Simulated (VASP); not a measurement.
Wanted: the native input for a VASP 6.6.1 run.

- Task: single point
- Functional: LDA
- Potentials or basis: VASP PAW LDA potentials, release 64 (W_sv)
- Cutoff: 520 eV
- k mesh: 11 × 11 × 1
- Occupations: methfessel-paxton, width 0.1 eV
- Spin: no spin polarisation
- Dipole correction: yes
- Further INCAR settings: ALGO = Normal; EDIFF = 1e-06; NBANDS = 73

The structure of W lies in POSCAR:

```
W
1.0
    3.1352968600      0.0000000000      0.0000000000
    0.0000000000      3.1352968600      0.0000000000
    0.0000000000      0.0000000000     28.5411874390
W
9
Direct
    0.0000000000      0.0000000000      0.2860936569
    0.5000000000      0.5000000000      0.3345372051
    0.0000000000      0.0000000000      0.3907941039
    0.5000000000      0.5000000000      0.4452520071
    0.0000000000      0.0000000000      0.4999999999
    0.5000000000      0.5000000000      0.5547479915
    0.0000000000      0.0000000000      0.6092058929
    0.5000000000      0.5000000000      0.6654627964
    0.0000000000      0.0000000000      0.7139063463
```

These files were run (other wordings do the same):

INCAR

```
SYSTEM = W
PREC = Accurate
ENCUT = 520
EDIFF = 1E-6
ISMEAR = 1
SIGMA = 0.1
LREAL = .False.
LASPH = .True.
NELM = 80
ALGO = Normal
ISIF = 2
LWAVE = .False.
LCHARG = .True.
LDIPOL = .True.
IDIPOL = 3
DIPOL = 0.5 0.5 0.500
GGA = CA
LELF = .True.
LVHAR = .True.
LVACPOTAV = .True.
NBANDS = 73
```

KPOINTS

```
regular mesh
0
Gamma
  11 11 1
  0 0 0
```

Potentials or basis: VASP PAW LDA potentials, release 64 (W_sv).

Command:

```sh
$ cat potpaw_LDA.64/W_sv/POTCAR > POTCAR
$ mpirun -np 1 vasp_std > vasp.out
```

Results of the run:

```yaml
Largest_force: 0.141 eV/Å
Band_gap_on_the_k_mesh: zero (bands 63 and 64 overlap by 1.91 eV)
```

Caveat: spin-orbit coupling is left out, which moves the levels of the heavy elements.

It took 18 min on 1 thread of Intel Xeon 8259CL, with other jobs on the host, peak memory 0.45 GiB.
